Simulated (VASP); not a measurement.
# Li3Dy (P4/mmm) in VASP: a series of runs

Li3Dy is run at these levels: PBE; tasks: single point, relaxation of cell and atoms.

Program: VASP 6.6.1. These are calculated values, not measurements. Logs are shortened: lines on timing, memory, paths and dates and some standing lists are left out, and cuts for length are marked.

## (1) The cell of the first run

Symmetry: P4/mmm, No. 123, tetragonal system. Conventional cell: a = 3.437 Å, b = 3.437 Å, c = 7.655 Å, α = 90.00°, β = 90.00°, γ = 90.00°. Li (site symmetry 4/mmm) has 12 Li at 2.91 to 3.44 Å and 2 Dy at 3.83 Å within 3.9 Å. Within 3.8 Å of Li (site symmetry 4mm) lie 9 Li at 2.91 to 3.44 Å and 4 Dy at 3.30 Å. Within 4.3 Å of Dy (site symmetry 4/mmm) lie 10 Li at 3.30 to 3.83 Å and 4 Dy at 3.44 Å.

The cell was generated, and may not be a known phase.

## (2) Single point, PBE

The input, INCAR:

```
ALGO     = Normal         # electronic algorithm
EDIFF    = 1E-6           # SCF threshold, eV
ENCUT    = 750            # plane-wave cutoff, eV
GGA      = PE             # functional
GGA_COMPAT= False        
ISIF     = 2              # what is computed and relaxed
ISMEAR   = 0              # smearing method
LASPH    = True           # aspherical terms in the spheres
LCHARG   = True           # write CHGCAR
LELF     = True           # ELF
LMAXMIX  = 6              # l up to which the mixer works
LREAL    = False          # projectors in reciprocal space
LVHAR    = True         
LWAVE    = False          # write WAVECAR
NBANDS   = 17             # bands
NELM     = 200            # most SCF steps
PREC     = Accurate       # precision mode
SIGMA    = 0.1            # smearing width, eV
```

The input, KPOINTS:

```
k-points
0
Gamma
  14 14 6
```

The input, POSCAR:

```
Li3Dy
1.0
    3.4365978352      0.0000000000      0.0000000000
    0.0000000000      3.4365978352      0.0000000000
    0.0000000000      0.0000000000      7.6545318405
Li Dy
3 1
Direct
    0.0000000000      0.0000000000      0.5000000000
    0.5000000000      0.5000000000      0.2909192716
    0.5000000000      0.5000000000      0.7090807284
    0.0000000000      0.0000000000      0.0000000000
```

Potentials or basis: VASP PAW PBE potentials, release 64 (Li_sv, Dy_3), 4f in core.

On the command line:

```console
cat potpaw_PBE.64/Li_sv/POTCAR potpaw_PBE.64/Dy_3/POTCAR > POTCAR
mpirun -np 1 vasp_std > vasp.out
```

OUTCAR:

```text
EDIFF = 1E-6
   ENCUT = 750
   GGA = PE
   ISIF = 2
   ISMEAR = 0
   LASPH = True
   LREAL = False
   NELM = 200
   PREC = Accurate

 ion  position               nearest neighbor table
   1  0.000  0.000  0.500-
   2  0.500  0.500  0.291-
   3  0.500  0.500  0.709-
   4  0.000  0.000  0.000-

  LATTYP: Found a simple tetragonal cell.
 ALAT       =     3.4365978352
 C/A-ratio  =     2.2273574644

  Lattice vectors:

 A1 = (   3.4365978352,   0.0000000000,   0.0000000000)
 A2 = (   0.0000000000,   3.4365978352,   0.0000000000)
 A3 = (   0.0000000000,   0.0000000000,   7.6545318405)

Analysis of symmetry for initial positions (statically):
=====================================================================
 Subroutine PRICEL returns:
 Original cell was already a primitive cell.

 Routine SETGRP: Setting up the symmetry group for a
 simple tetragonal supercell.

 Subroutine GETGRP returns: Found 16 space group operations
 (whereof 16 operations were pure point group operations)
 out of a pool of 16 trial point group operations.

The static configuration has the point symmetry D_4h.

Analysis of symmetry for dynamics (positions and initial velocities):
=====================================================================
 Subroutine PRICEL returns:
 Original cell was already a primitive cell.

 Routine SETGRP: Setting up the symmetry group for a
 simple tetragonal supercell.

 Subroutine GETGRP returns: Found 16 space group operations
 (whereof 16 operations were pure point group operations)
 out of a pool of 16 trial point group operations.

The dynamic configuration has the point symmetry D_4h.

 Subroutine INISYM returns: Found 16 space group operations
 (whereof 16 operations are pure point group operations),
 and found     1 'primitive' translations

----------------------------------------------------------------------------------------

                                     Primitive cell

  volume of cell :      90.4016

  direct lattice vectors                    reciprocal lattice vectors
     3.436597835  0.000000000  0.000000000     0.290985459  0.000000000  0.000000000
     0.000000000  3.436597835  0.000000000     0.000000000  0.290985459  0.000000000
     0.000000000  0.000000000  7.654531840     0.000000000  0.000000000  0.130641563

  length of vectors
     3.436597835  3.436597835  7.654531840     0.290985459  0.290985459  0.130641563

  position of ions in fractional coordinates (direct lattice)
     0.000000000  0.000000000  0.500000000
     0.500000000  0.500000000  0.290919272
     0.500000000  0.500000000  0.709080728
     0.000000000  0.000000000  0.000000000

  ion indices of the primitive-cell ions
   primitive index   ion index
                 1           1
                 2           2
                 3           3
                 4           4

----------------------------------------------------------------------------------------

 KPOINTS: k-points

Automatic generation of k-mesh.
 Grid dimensions read from file:
 generate k-points for:   14   14    6

 Generating k-lattice:

  Cartesian coordinates                     Fractional coordinates (reciprocal lattice)
     0.020784676  0.000000000  0.000000000     0.071428571  0.000000000  0.000000000
     0.000000000  0.020784676  0.000000000     0.000000000  0.071428571  0.000000000
     0.000000000  0.000000000  0.021773594     0.000000000  0.000000000  0.166666667

  Length of vectors
     0.020784676  0.020784676  0.021773594

  Shift w.r.t. Gamma in fractional coordinates (k-lattice)
     0.000000000  0.000000000  0.000000000

 Subroutine IBZKPT returns following result:
 ===========================================

 Found    144 irreducible k-points:

 Following reciprocal coordinates:
            Coordinates               Weight
  0.000000  0.000000  0.000000      1.000000
  0.071429  0.000000  0.000000      4.000000
  0.142857  0.000000  0.000000      4.000000
  0.214286  0.000000  0.000000      4.000000
  0.285714  0.000000  0.000000      4.000000
  0.357143  0.000000  0.000000      4.000000
[... 16 lines left out ...]
  0.285714  0.214286  0.000000      8.000000
  0.357143  0.214286  0.000000      8.000000
 [... further k-points ...]
   k-points           NKPTS =    144   k-points in BZ     NKDIM =    144   number of bands    NBANDS=     17
   number of dos      NEDOS =    301   number of ions     NIONS =      4
   total plane-waves  NPLWV =  71680
   dimension x,y,z NGX =    32 NGY =   32 NGZ =   70
   dimension x,y,z NGXF=    64 NGYF=   64 NGZF=  140
   ions per type =               3   1
   NGX,Y,Z   is equivalent  to a cutoff of  15.48, 15.48, 15.20 a.u.
   NGXF,Y,Z  is equivalent  to a cutoff of  30.96, 30.96, 30.41 a.u.
 SYSTEM =  unknown system
   PREC   = accura    normal or accurate (medium, high low for compatibility)
   ISTART =      0    job   : 0-new  1-cont  2-samecut
   ICHARG =      2    charge: 1-file 2-atom 10-const
   ISPIN  =      1    spin polarized calculation?
   LNONCOLLINEAR =      F non collinear calculations
   LSORBIT =      F    spin-orbit coupling
   LASPH  =      T    aspherical Exc in radial PAW
   ENCUT  =  750.0 eV  55.12 Ry    7.42 a.u.   7.67  7.67 17.09*2*pi/ulx,y,z
   NELM   =    200;   NELMIN=  2; NELMDL= -5     # of ELM steps
   EDIFF  = 0.1E-05   stopping-criterion for ELM
   LREAL  =      F    real-space projection
   EDIFFG = 0.1E-04   stopping-criterion for IOM
   NSW    =      0    number of steps for IOM
   IBRION =     -1    ionic relax: 0-MD 1-quasi-New 2-CG
   NFREE  =      0    steps in history (QN), initial steepest desc. (CG)
   ISIF   =      2    stress and relaxation
   ISYM   =      2    0-nonsym 1-usesym 2-fastsym
   POTIM  = 0.5000    time-step for ionic-motion
   TEBEG  =    0.0;   TEEND  =   0.0 temperature during run
   PSTRESS=    0.0 pullay stress
   NELECT =      18.0000    total number of electrons
   NUPDOWN=      -1.0000    fix difference up-down
   EMIN   =  10.00;   EMAX   =-10.00  energy-range for DOS
   EFERMI =   0.00;   METHOD = LEGACY
   ISMEAR =     0;   SIGMA  =   0.10  broadening in eV -4-tet -1-fermi 0-gaus
   EFERMI_NEDOS =   21; number of points for ismear=-14 and -15
   IALGO  =     38    algorithm
   IMIX   =      4    mixing-type and parameters
     AMIX     =   0.40;   BMIX     =  1.00
     AMIX_MAG =   1.60;   BMIX_MAG =  1.00
  volume/ion in A,a.u.               =      22.60       152.52
  Fermi-wavevector in a.u.,A,eV,Ry     =   0.955961  1.806505 12.433848  0.913862
  Thomas-Fermi vector in A             =   2.084846
   LORBIT       =      0    0 simple, 1 ext, 2 COOP (PROOUT), +10 PAW based schemes
   GGA     = PE    functional components
   LHFCALC =     F    Hartree Fock is set to
   AEXX    =    0.0000 exact exchange contribution
   IVDW    =     0    specifies the selected vdW correction
   LEPSILON=     F    determine dielectric tensor
   LRPA    =     F    only Hartree local field effects (RPA)
 non-spin polarized calculation
 Gauss-broadening in eV      SIGMA  =   0.10
  energy-cutoff  :      750.00
  volume of cell :       90.40
 maximum number of plane-waves:      4248
 NGX is ok and might be reduce to    32

 number of electron      18.0000008 magnetization

 Free energy of the ion-electron system (eV)
  ---------------------------------------------------
  ext. energy  EPLUGINS =         0.00000000
  ---------------------------------------------------
  free energy    TOTEN  =        -9.83998959 eV

  energy without entropy =       -9.82161360  energy(sigma->0) =       -9.83080160

 E-fermi :   1.5437     XC(G=0):  -8.1056

 val. band max:        1.5412686978   @ k =   0.3571   0.2857   0.3333
 cond. band min:       1.5512493743   @ k =   0.5000   0.2857   0.3333
 fundamental gap:      0.0099806764
 Fermi energy:         1.5437442471

 k-point     1 :       0.0000    0.0000    0.0000
  band No.  band energies     occupation
      1     -44.8637      2.00000
      2     -44.4772      2.00000
      3     -44.4759      2.00000
      4     -22.1482      2.00000
      5     -21.9226      2.00000
      6     -21.9226      2.00000
[... 9 lines left out ...]
     16       7.4723      0.00000
     17       7.4723      0.00000

 k-point     2 :       0.0714    0.0000    0.0000
  band No.  band energies     occupation
      1     -44.8636      2.00000
      2     -44.4772      2.00000
      3     -44.4758      2.00000
      4     -22.1456      2.00000
      5     -21.9468      2.00000
      6     -21.9205      2.00000
[... 9 lines left out ...]
     16       6.9890      0.00000
     17       7.6034      0.00000

 k-point     3 :       0.1429    0.0000    0.0000
  band No.  band energies     occupation
      1     -44.8633      2.00000
      2     -44.4770      2.00000
      3     -44.4756      2.00000
      4     -22.1382      2.00000
      5     -22.0141      2.00000
      6     -21.9148      2.00000
[... 9 lines left out ...]
     16       6.5922      0.00000
     17       7.8740      0.00000

 k-point     4 :       0.2143    0.0000    0.0000
  band No.  band energies     occupation
      1     -44.8628      2.00000
      2     -44.4768      2.00000
      3     -44.4753      2.00000
      4     -22.1276      2.00000
      5     -22.1098      2.00000
      6     -21.9065      2.00000
[... 9 lines left out ...]
     16       7.0185      0.00000
     17       8.2330      0.00000
[... 343 lines left out ...]
      1     -44.8621      2.00000
      2     -44.4764      2.00000
      3     -44.4747      2.00000
      4     -22.1074      2.00000
      5     -22.0967      2.00000
      6     -22.0846      2.00000
[... 9 lines left out ...]
     16       7.4317      0.00000
     17       8.6598      0.00000

 k-point    23 :       0.2857    0.2143    0.0000
  band No.  band energies     occupation
      1     -44.8617      2.00000
      2     -44.4761      2.00000
      3     -44.4743      2.00000
      4     -22.1934      2.00000
      5     -22.0958      2.00000
      6     -22.0793      2.00000
[... 9 lines left out ...]
     16       7.4738      0.00000
     17       8.3966      0.00000

 k-point    24 :       0.3571    0.2143    0.0000
  band No.  band energies     occupation
      1     -44.8613      2.00000
      2     -44.4758      2.00000
      3     -44.4740      2.00000
      4     -22.2838      2.00000
      5     -22.0853      2.00000
      6     -22.0695      2.00000
[... 9 lines left out ...]
     16       7.6076      0.00000
     17       7.9059      0.00000

 [... further k-points ...]
[... 5 lines left out ...]
  --------------------------------------------------------------------------------------
  -------------------------------------------------------------------------------------
  Total        0.0231741      0.0231741     -0.0071956      0.0000000     -0.0000000      0.0000000
  in kB        0.4107120      0.4107120     -0.1275269      0.0000000     -0.0000000      0.0000000
  external PRESSURE =       0.2312990 kB  Pullay stress =       0.0000000 kB

 VOLUME and BASIS-vectors are now :
 -----------------------------------------------------------------------------
  energy-cutoff  :      750.00
  volume of cell :       90.40
      direct lattice vectors                 reciprocal lattice vectors
     3.436597835  0.000000000  0.000000000     0.290985459  0.000000000  0.000000000
     0.000000000  3.436597835  0.000000000     0.000000000  0.290985459  0.000000000
     0.000000000  0.000000000  7.654531840     0.000000000  0.000000000  0.130641563

 POSITION                                       TOTAL-FORCE (eV/Angst)
 -----------------------------------------------------------------------------------
      0.00000      0.00000      3.82727         0.000000      0.000000      0.000000
      1.71830      1.71830      2.22685         0.000000      0.000000      0.011130
      1.71830      1.71830      5.42768         0.000000      0.000000     -0.011130
      0.00000      0.00000      0.00000         0.000000      0.000000      0.000000
 -----------------------------------------------------------------------------------
    total drift:                                0.000000     -0.000000      0.000000

  FREE ENERGIE OF THE ION-ELECTRON SYSTEM (eV)
  ---------------------------------------------------
  free  energy   TOTEN  =        -9.8399895938 eV

  energy  without entropy=       -9.8216136006  energy(sigma->0) =       -9.83080160
```

Run time: 1.7 min. Hardware: 1 thread of Intel Xeon 6975P-C (Granite Rapids), shared host; peak memory 0.51 GiB.

Results:

* Free energy: -9.8400 eV
* Pressure: 0.0 GPa
* Largest force: 0.011 eV/Å
* Band gap on the k mesh: zero (bands 9 and 10 overlap by 0.80 eV)

Forces on the atoms (eV/Å):
```
Li   0.000  0.000  0.000
Li   0.000  0.000  0.011
Li   0.000  0.000 -0.011
Dy   0.000  0.000  0.000
```

Levels at points of the mesh, in eV from the Fermi level:
```csv
k point,band 7,band 8,band 9,band 10,band 11,band 12
"(0.00, 0.00, 0.00)",-4.28,-2.30,-1.27,-0.14,1.38,3.38
"(0.50, 0.00, 0.00)",-1.95,-0.84,-0.73,0.18,0.39,0.61
"(0.50, 0.50, 0.00)",-1.44,0.11,0.11,0.64,0.64,1.57
"(0.00, 0.00, 0.50)",-4.10,-2.96,-0.53,-0.13,1.12,3.30
"(0.50, 0.00, 0.50)",-1.71,-1.25,-0.60,0.10,0.28,0.59
"(0.50, 0.50, 0.50)",-1.44,-0.34,-0.34,1.57,2.21,2.21
```

Caveat: spin-orbit coupling is left out, which moves the levels of the heavy elements; the 4f electrons are frozen in the core, so they carry no moment and show no levels.

## (3) Relaxation of cell and atoms, PBE

The input, INCAR:

```
ALGO = Normal
EDIFF = 1E-7
EDIFFG = -0.01
ENCUT = 750
GGA = PE
GGA_COMPAT = F
IBRION = 2
ISIF = 3
ISMEAR = 0
LASPH = T
LCHARG = F
LMAXMIX = 6
LREAL = F
LWAVE = F
NELM = 200
NELMIN = 4
NSW = 100
PREC = Accurate
SIGMA = 0.1
```

KPOINTS is that of step 2.

The input, POSCAR:

```
Li3Dy
1.0
    3.4345366328      0.0000000000      0.0000000000
    0.0000000000      3.4345366328      0.0000000000
    0.0000000000      0.0000000000      7.6750382527
Li Dy
3 1
Direct
    0.0000000000      0.0000000000      0.5000000000
    0.5000000000      0.5000000000      0.2879592019
    0.5000000000      0.5000000000      0.7120407981
    0.0000000000      0.0000000000      0.0000000000
```

Potentials or basis: VASP PAW PBE potentials, release 64 (Li_sv, Dy_3), 4f in core.

On the command line:

```console
cat potpaw_PBE.64/Li_sv/POTCAR potpaw_PBE.64/Dy_3/POTCAR > POTCAR
mpirun -np 1 vasp_std > vasp.out
```

Wall time 8.3 min (1 thread of Intel Xeon 6975P-C (Granite Rapids), shared host); peak memory 0.5 GiB.

It converged, with:

```yaml
Free_energy: -9.8401 eV
Relaxed_volume: 22.59 Å³/atom
Relaxed_cell: a = 3.436 Å, b = 3.436 Å, c = 7.652 Å, α = 90.00°, β = 90.00°, γ = 90.00°
Space_group_after_relaxing_to_0.1_Å: P4/mmm (No. 123)
Energy_gained_by_relaxing: 0.4 meV/atom
Ionic_steps: 7
Pressure_after_relaxing: 0.0 GPa
Band_gap_on_the_k_mesh: zero (bands 9 and 10 overlap by 0.81 eV)
```

Forces on the atoms (eV/Å):
```
Li   0.000  0.000  0.000
Li   0.000  0.000 -0.003
Li   0.000  0.000  0.003
Dy   0.000  0.000  0.000
```

Step by step:
```tsv
step	energy change (eV)	largest force (eV/Å)	pressure (GPa)	volume (Å³)
1	0.0000	0.0516	0.05	90.54
2	-0.0003	0.0461	0.02	90.63
3	-0.0008	0.0294	-0.07	90.93
4	-0.0006	0.0037	-0.25	91.54
5	-0.0009	0.0170	-0.14	91.16
6	-0.0012	0.0122	-0.11	90.96
7	-0.0015	0.0026	0.01	90.36
```

Final structure:
```cif
data_structure
_symmetry_space_group_name_H-M 'P 1'
_symmetry_Int_Tables_number 1
_cell_length_a 3.4363
_cell_length_b 3.4363
_cell_length_c 7.6524
_cell_angle_alpha 90.000
_cell_angle_beta 90.000
_cell_angle_gamma 90.000
_cell_volume 90.36
loop_
_atom_site_label
_atom_site_type_symbol
_atom_site_fract_x
_atom_site_fract_y
_atom_site_fract_z
_atom_site_occupancy
Li1 Li 0.00000 0.00000 0.50000 1
Li2 Li 0.50000 0.50000 0.29187 1
Li3 Li 0.50000 0.50000 0.70813 1
Dy1 Dy 0.00000 0.00000 0.00000 1
```

Levels at points of the mesh, in eV from the Fermi level:
| k point | band 6 | band 7 | band 8 | band 9 | band 10 | band 11 | band 12 | band 13 |
| --- | --- | --- | --- | --- | --- | --- | --- | --- |
| (0.00, 0.00, 0.00) | -23.47 | -4.28 | -2.30 | -1.27 | -0.14 | 1.38 | 3.39 | 3.39 |
| (0.50, 0.00, 0.00) | -23.43 | -1.95 | -0.84 | -0.73 | 0.18 | 0.39 | 0.61 | 2.72 |
| (0.50, 0.50, 0.00) | -23.59 | -1.44 | 0.12 | 0.12 | 0.63 | 0.63 | 1.57 | 3.36 |
| (0.00, 0.00, 0.50) | -23.47 | -4.10 | -2.96 | -0.53 | -0.13 | 1.11 | 3.31 | 3.31 |
| (0.50, 0.00, 0.50) | -23.43 | -1.71 | -1.25 | -0.61 | 0.10 | 0.27 | 0.59 | 2.73 |
| (0.50, 0.50, 0.50) | -23.59 | -1.44 | -0.34 | -0.34 | 1.57 | 2.22 | 2.22 | 2.44 |

Caveat: spin-orbit coupling is left out, which moves the levels of the heavy elements; the 4f electrons are frozen in the core, so they carry no moment and show no levels.
